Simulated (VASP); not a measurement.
# BiP (P-6m2) in VASP: a series of runs

The runs below take BiP through single point, with PBEsol.

Program: VASP 6.6.1. These are calculated values, not measurements. Logs are shortened: lines on timing, memory, paths and dates and some standing lists are left out, and cuts for length are marked.

### Step 1. The cell of the first run

Symmetry: P-6m2, No. 187, hexagonal system. The conventional cell has a = 3.913 Å, b = 3.913 Å, c = 3.770 Å, α = 90.00°, β = 90.00°, γ = 120.00°. Bi (site symmetry -6m2) has 6 P at 2.94 Å and 8 Bi at 3.77 to 3.91 Å within 4.0 Å. P (site symmetry -6m2) has 6 Bi at 2.94 Å and 8 P at 3.77 to 3.91 Å within 4.0 Å.

### Step 2. Single point, PBEsol (25.00 Å³/atom)

File INCAR:

```
  PREC = Accurate
  ENCUT = 520
  EDIFF = 1E-7
  ISMEAR = 0
  SIGMA = 0.05
  LREAL = False
  LASPH = True
  NELM = 100
  ALGO = Normal
  ISIF = 2
  LWAVE = False
  LCHARG = False
  GGA = PS
  NBANDS = 17
```

File KPOINTS:

```
Automatic mesh
0
Gamma
  10 10 8
```

File POSCAR:

```
BiP
1.0
    3.9128559660      0.0000000000      0.0000000000
   -1.9564279830      3.3886326679      0.0000000000
    0.0000000000      0.0000000000      3.7703011501
Bi P
1 1
Direct
    0.0000000000      0.0000000000      0.0000000000
    0.6666666667      0.3333333333      0.5000000000
```

Potentials or basis: VASP PAW PBE potentials, release 64 (Bi_d, P).

On the command line:

```
> cat potpaw_PBE.64/Bi_d/POTCAR potpaw_PBE.64/P/POTCAR > POTCAR
> mpirun -np 1 vasp_std > vasp.out
```

OUTCAR:

```text
PREC = Accurate
   ENCUT = 520
   EDIFF = 1E-7
   ISMEAR = 0
   LREAL = False
   LASPH = True
   NELM = 100
   ISIF = 2
   GGA = PS

 ion  position               nearest neighbor table
   1  0.000  0.000  0.000-   2 2.94   2 2.94   2 2.94   2 2.94   2 2.94   2 2.94
   2  0.667  0.333  0.500-   1 2.94   1 2.94   1 2.94   1 2.94   1 2.94   1 2.94

  LATTYP: Found a hexagonal cell.
 ALAT       =     3.9128559660
 C/A-ratio  =     0.9635675790

  Lattice vectors:

 A1 = (   3.9128559660,   0.0000000000,   0.0000000000)
 A2 = (  -1.9564279830,   3.3886326679,   0.0000000000)
 A3 = (   0.0000000000,   0.0000000000,   3.7703011501)

Analysis of symmetry for initial positions (statically):
=====================================================================
 Subroutine PRICEL returns:
 Original cell was already a primitive cell.

 Routine SETGRP: Setting up the symmetry group for a
 hexagonal supercell.

 Subroutine GETGRP returns: Found 12 space group operations
 (whereof 12 operations were pure point group operations)
 out of a pool of 24 trial point group operations.

The static configuration has the point symmetry D_3h.

Analysis of symmetry for dynamics (positions and initial velocities):
=====================================================================
 Subroutine PRICEL returns:
 Original cell was already a primitive cell.

 Routine SETGRP: Setting up the symmetry group for a
 hexagonal supercell.

 Subroutine GETGRP returns: Found 12 space group operations
 (whereof 12 operations were pure point group operations)
 out of a pool of 24 trial point group operations.

The dynamic configuration has the point symmetry D_3h.

 Subroutine INISYM returns: Found 12 space group operations
 (whereof 12 operations are pure point group operations),
 and found     1 'primitive' translations

----------------------------------------------------------------------------------------

                                     Primitive cell

  volume of cell :      49.9913

  direct lattice vectors                    reciprocal lattice vectors
     3.912855966  0.000000000  0.000000000     0.255567802  0.147552139  0.000000000
    -1.956427983  3.388632668  0.000000000     0.000000000  0.295104279  0.000000000
     0.000000000  0.000000000  3.770301150     0.000000000  0.000000000  0.265230803

  length of vectors
     3.912855966  3.912855966  3.770301150     0.295104279  0.295104279  0.265230803

  position of ions in fractional coordinates (direct lattice)
     0.000000000  0.000000000  0.000000000
     0.666666667  0.333333333  0.500000000

  ion indices of the primitive-cell ions
   primitive index   ion index
                 1           1
                 2           2

----------------------------------------------------------------------------------------

 KPOINTS: Automatic mesh

Automatic generation of k-mesh.
 Grid dimensions read from file:
 generate k-points for:   10   10    8

 Generating k-lattice:

  Cartesian coordinates                     Fractional coordinates (reciprocal lattice)
     0.025556780  0.014755214  0.000000000     0.100000000  0.000000000  0.000000000
     0.000000000  0.029510428  0.000000000     0.000000000  0.100000000  0.000000000
     0.000000000  0.000000000  0.033153850     0.000000000  0.000000000  0.125000000

  Length of vectors
     0.029510428  0.029510428  0.033153850

  Shift w.r.t. Gamma in fractional coordinates (k-lattice)
     0.000000000  0.000000000  0.000000000

 Subroutine IBZKPT returns following result:
 ===========================================

 Found     70 irreducible k-points:

 Following reciprocal coordinates:
            Coordinates               Weight
  0.000000  0.000000  0.000000      1.000000
  0.100000  0.000000  0.000000      6.000000
  0.200000  0.000000  0.000000      6.000000
  0.300000 -0.000000  0.000000      6.000000
  0.400000  0.000000  0.000000      6.000000
  0.500000 -0.000000  0.000000      3.000000
[... 16 lines left out ...]
  0.300000  0.100000  0.125000     24.000000
  0.400000  0.100000  0.125000     24.000000
 [... further k-points ...]
   k-points           NKPTS =     70   k-points in BZ     NKDIM =     70   number of bands    NBANDS=     17
   number of dos      NEDOS =    301   number of ions     NIONS =      2
   total plane-waves  NPLWV =  25200
   dimension x,y,z NGX =    30 NGY =   30 NGZ =   28
   dimension x,y,z NGXF=    60 NGYF=   60 NGZF=   56
   ions per type =               1   1
   NGX,Y,Z   is equivalent  to a cutoff of  12.75, 12.75, 12.35 a.u.
   NGXF,Y,Z  is equivalent  to a cutoff of  25.49, 25.49, 24.69 a.u.
 SYSTEM =  unknown system
   PREC   = accura    normal or accurate (medium, high low for compatibility)
   ISTART =      0    job   : 0-new  1-cont  2-samecut
   ICHARG =      2    charge: 1-file 2-atom 10-const
   ISPIN  =      1    spin polarized calculation?
   LNONCOLLINEAR =      F non collinear calculations
   LSORBIT =      F    spin-orbit coupling
   LASPH  =      T    aspherical Exc in radial PAW
   ENCUT  =  520.0 eV  38.22 Ry    6.18 a.u.   7.28  7.28  7.01*2*pi/ulx,y,z
   NELM   =    100;   NELMIN=  2; NELMDL= -5     # of ELM steps
   EDIFF  = 0.1E-06   stopping-criterion for ELM
   LREAL  =      F    real-space projection
   EDIFFG = 0.1E-05   stopping-criterion for IOM
   NSW    =      0    number of steps for IOM
   IBRION =     -1    ionic relax: 0-MD 1-quasi-New 2-CG
   NFREE  =      0    steps in history (QN), initial steepest desc. (CG)
   ISIF   =      2    stress and relaxation
   ISYM   =      2    0-nonsym 1-usesym 2-fastsym
   POTIM  = 0.5000    time-step for ionic-motion
   TEBEG  =    0.0;   TEEND  =   0.0 temperature during run
   PSTRESS=    0.0 pullay stress
   NELECT =      20.0000    total number of electrons
   NUPDOWN=      -1.0000    fix difference up-down
   EMIN   =  10.00;   EMAX   =-10.00  energy-range for DOS
   EFERMI =   0.00;   METHOD = LEGACY
   ISMEAR =     0;   SIGMA  =   0.05  broadening in eV -4-tet -1-fermi 0-gaus
   EFERMI_NEDOS =   21; number of points for ismear=-14 and -15
   IALGO  =     38    algorithm
   IMIX   =      4    mixing-type and parameters
     AMIX     =   0.40;   BMIX     =  1.00
     AMIX_MAG =   1.60;   BMIX_MAG =  1.00
  volume/ion in A,a.u.               =      25.00       168.68
  Fermi-wavevector in a.u.,A,eV,Ry     =   1.206295  2.279566 19.798471  1.455147
  Thomas-Fermi vector in A             =   2.341966
   LORBIT       =      0    0 simple, 1 ext, 2 COOP (PROOUT), +10 PAW based schemes
   GGA     = PS    functional components
   LHFCALC =     F    Hartree Fock is set to
   AEXX    =    0.0000 exact exchange contribution
   IVDW    =     0    specifies the selected vdW correction
   LEPSILON=     F    determine dielectric tensor
   LRPA    =     F    only Hartree local field effects (RPA)
 non-spin polarized calculation
 Gauss-broadening in eV      SIGMA  =   0.05
  energy-cutoff  :      520.00
  volume of cell :       49.99
 maximum number of plane-waves:      1370
 NGX is ok and might be reduce to    30

 number of electron      20.0000010 magnetization

 Free energy of the ion-electron system (eV)
  ---------------------------------------------------
  ext. energy  EPLUGINS =         0.00000000
  ---------------------------------------------------
  free energy    TOTEN  =        -9.56540018 eV

  energy without entropy =       -9.56299292  energy(sigma->0) =       -9.56419655

 E-fermi :   6.8739     XC(G=0): -10.2976

 val. band max:        6.8614494368   @ k =   0.2000   0.1000   0.1250
 cond. band min:       6.8899267773   @ k =   0.3000   0.2000   0.3750
 fundamental gap:      0.0284773405
 Fermi energy:         6.8739422448

 k-point     1 :       0.0000    0.0000    0.0000
  band No.  band energies     occupation
      1     -15.9426      2.00000
      2     -15.9200      2.00000
      3     -15.9200      2.00000
      4     -15.8668      2.00000
      5     -15.8668      2.00000
      6      -6.7936      2.00000
[... 9 lines left out ...]
     16      17.3312      0.00000
     17      17.3344      0.00000

 k-point     2 :       0.1000    0.0000    0.0000
  band No.  band energies     occupation
      1     -15.9404      2.00000
      2     -15.9205      2.00000
      3     -15.9153      2.00000
      4     -15.8691      2.00000
      5     -15.8674      2.00000
      6      -6.6788      2.00000
[... 9 lines left out ...]
     16      16.6588      0.00000
     17      17.1029      0.00000

 k-point     3 :       0.2000    0.0000    0.0000
  band No.  band energies     occupation
      1     -15.9370      2.00000
      2     -15.9193      2.00000
      3     -15.9029      2.00000
      4     -15.8749      2.00000
      5     -15.8688      2.00000
      6      -6.3402      2.00000
[... 9 lines left out ...]
     16      16.6991      0.00000
     17      16.7921      0.00000

 k-point     4 :       0.3000   -0.0000    0.0000
  band No.  band energies     occupation
      1     -15.9378      2.00000
      2     -15.9130      2.00000
      3     -15.8876      2.00000
      4     -15.8821      2.00000
      5     -15.8705      2.00000
      6      -5.8026      2.00000
[... 9 lines left out ...]
     16      16.8566      0.00000
     17      17.0936      0.00000

 k-point     5 :       0.4000    0.0000    0.0000
  band No.  band energies     occupation
      1     -15.9404      2.00000
      2     -15.9060      2.00000
      3     -15.8879      2.00000
      4     -15.8751      2.00000
      5     -15.8718      2.00000
      6      -5.1527      2.00000
[... 9 lines left out ...]
     16      16.9621      0.00000
     17      17.2067      0.00000

 k-point     6 :       0.5000   -0.0000    0.0000
  band No.  band energies     occupation
      1     -15.9416      2.00000
      2     -15.9031      2.00000
      3     -15.8901      2.00000
      4     -15.8724      2.00000
      5     -15.8703      2.00000
      6      -4.7599      2.00000
[... 9 lines left out ...]
     16      17.0424      0.00000
     17      18.1501      0.00000

 k-point     7 :       0.1000    0.1000    0.0000
  band No.  band energies     occupation
      1     -15.9368      2.00000
      2     -15.9212      2.00000
      3     -15.9065      2.00000
      4     -15.8729      2.00000
      5     -15.8685      2.00000
      6      -6.4519      2.00000
[... 9 lines left out ...]
     16      16.3659      0.00000
     17      16.7615      0.00000

 k-point     8 :       0.2000    0.1000    0.0000
  band No.  band energies     occupation
      1     -15.9334      2.00000
      2     -15.9189      2.00000
      3     -15.8932      2.00000
      4     -15.8791      2.00000
      5     -15.8704      2.00000
      6      -6.0114      2.00000
[... 9 lines left out ...]
     16      16.5367      0.00000
     17      16.7558      0.00000
[... 203 lines left out ...]
      1     -15.9365      2.00000
      2     -15.8987      2.00000
      3     -15.8926      2.00000
      4     -15.8759      2.00000
      5     -15.8744      2.00000
      6      -5.0075      2.00000
[... 9 lines left out ...]
     16      16.8246      0.00000
     17      16.9851      0.00000

 k-point    20 :       0.5000   -0.0000    0.1250
  band No.  band energies     occupation
      1     -15.9379      2.00000
      2     -15.8964      2.00000
      3     -15.8942      2.00000
      4     -15.8762      2.00000
      5     -15.8700      2.00000
      6      -4.6218      2.00000
[... 9 lines left out ...]
     16      17.4632      0.00000
     17      18.5516      0.00000

 k-point    21 :       0.1000    0.1000    0.1250
  band No.  band energies     occupation
      1     -15.9269      2.00000
      2     -15.9206      2.00000
      3     -15.9057      2.00000
      4     -15.8768      2.00000
      5     -15.8720      2.00000
      6      -6.2948      2.00000
[... 9 lines left out ...]
     16      15.4931      0.00000
     17      16.6838      0.00000

 k-point    22 :       0.2000    0.1000    0.1250
  band No.  band energies     occupation
      1     -15.9268      2.00000
      2     -15.9151      2.00000
      3     -15.8922      2.00000
      4     -15.8834      2.00000
      5     -15.8740      2.00000
      6      -5.8571      2.00000
[... 9 lines left out ...]
     16      16.1448      0.00000
     17      17.3149      0.00000

 k-point    23 :       0.3000    0.1000    0.1250
  band No.  band energies     occupation
      1     -15.9303      2.00000
      2     -15.9045      2.00000
      3     -15.8899      2.00000
      4     -15.8804      2.00000
      5     -15.8760      2.00000
      6      -5.2532      2.00000
[... 9 lines left out ...]
     16      16.7279      0.00000
     17      17.3877      0.00000

 k-point    24 :       0.4000    0.1000    0.1250
  band No.  band energies     occupation
      1     -15.9327      2.00000
      2     -15.8974      2.00000
      3     -15.8936      2.00000
      4     -15.8775      2.00000
      5     -15.8736      2.00000
      6      -4.6588      2.00000
[... 9 lines left out ...]
     16      16.9153      0.00000
     17      17.7008      0.00000

 [... further k-points ...]
[... 5 lines left out ...]
  --------------------------------------------------------------------------------------
  -------------------------------------------------------------------------------------
  Total       -0.7204908     -0.7204908     -0.7251167      0.0000000     -0.0000000      0.0000000
  in kB      -23.0911018    -23.0911018    -23.2393573      0.0000000     -0.0000000      0.0000000
  external PRESSURE =     -23.1405203 kB  Pullay stress =       0.0000000 kB

 VOLUME and BASIS-vectors are now :
 -----------------------------------------------------------------------------
  energy-cutoff  :      520.00
  volume of cell :       49.99
      direct lattice vectors                 reciprocal lattice vectors
     3.912855966  0.000000000  0.000000000     0.255567802  0.147552139  0.000000000
    -1.956427983  3.388632668  0.000000000     0.000000000  0.295104279  0.000000000
     0.000000000  0.000000000  3.770301150     0.000000000  0.000000000  0.265230803

 POSITION                                       TOTAL-FORCE (eV/Angst)
 -----------------------------------------------------------------------------------
      0.00000      0.00000      0.00000         0.000000      0.000000      0.000000
      1.95643      1.12954      1.88515        -0.000000     -0.000000      0.000000
 -----------------------------------------------------------------------------------
    total drift:                                0.000000     -0.000000      0.000000

  FREE ENERGIE OF THE ION-ELECTRON SYSTEM (eV)
  ---------------------------------------------------
  free  energy   TOTEN  =        -9.5654001755 eV

  energy  without entropy=       -9.5629929210  energy(sigma->0) =       -9.56419655
```

Run time: 40 s. Hardware: 1 thread of Intel Xeon 8481C, shared host; peak memory 0.2 GiB.

What came out:

- Free energy: -9.5654 eV
- Pressure: -2.3 GPa
- Band gap on the k mesh: zero (bands 10 and 11 overlap by 2.76 eV)

Caveat: the PAW data sets were made with another functional, which shifts forces and pressure a little; spin-orbit coupling is left out, which moves the levels of the heavy elements.

### Step 3. Single point, PBEsol

This run uses another cell than the first one, of 24.03 Å³/atom.

File INCAR:

```
  ALGO = Normal
  EDIFF = 1E-6
  ENCUT = 520
  GGA = PS
  ISIF = 2
  ISMEAR = -1
  LASPH = True
  LCHARG = False
  LREAL = False
  LWAVE = False
  NBANDS = 17
  NELM = 80
  PREC = Accurate
  SIGMA = 0.001
```

File KPOINTS:

```
k-points
0
Gamma
  10 10 8
```

File POSCAR:

```
BiP
1.0
    3.8503612769      0.0000000000      0.0000000000
   -1.9251806384      3.3345106795      0.0000000000
    0.0000000000      0.0000000000      3.7439277789
Bi P
1 1
Direct
    0.0000000000      0.0000000000      0.0000000000
    0.6666666667      0.3333333333      0.5000000000
```

Potentials or basis: VASP PAW PBE potentials, release 64 (Bi_d, P).

On the command line:

```
> cat potpaw_PBE.64/Bi_d/POTCAR potpaw_PBE.64/P/POTCAR > POTCAR
> mpirun -np 1 vasp_std > vasp.out
```

Wall time 19 s (1 thread of Intel Xeon 8481C, shared host); peak memory 0.2 GiB.

The run converged. Its results:

```
Free energy            : -9.5780 eV
Pressure               : -0.1 GPa
Band gap on the k mesh : zero (bands 10 and 11 overlap by 3.09 eV)
```

Stress tensor (GPa, compression positive):
```
-0.01  0.00  0.00
 0.00 -0.01  0.00
 0.00  0.00 -0.21
```

Levels at points of the mesh, in eV from the Fermi level:
```tsv
k point	band 8	band 9	band 10	band 11	band 12	band 13
(0.00, 0.00, 0.00)	-2.71	-1.06	-1.06	2.74	2.74	3.85
(0.50, 0.00, 0.00)	-2.82	-2.09	-0.67	1.93	2.17	4.14
(0.00, 0.00, 0.50)	0.23	0.23	0.94	1.48	2.44	2.44
(0.50, 0.00, 0.50)	-5.22	-5.00	-0.50	0.49	2.45	2.53
```

Caveat: the PAW data sets were made with another functional, which shifts forces and pressure a little; spin-orbit coupling is left out, which moves the levels of the heavy elements.

The gap in the log of VASP goes by the Fermi energy; the results here count the filled bands.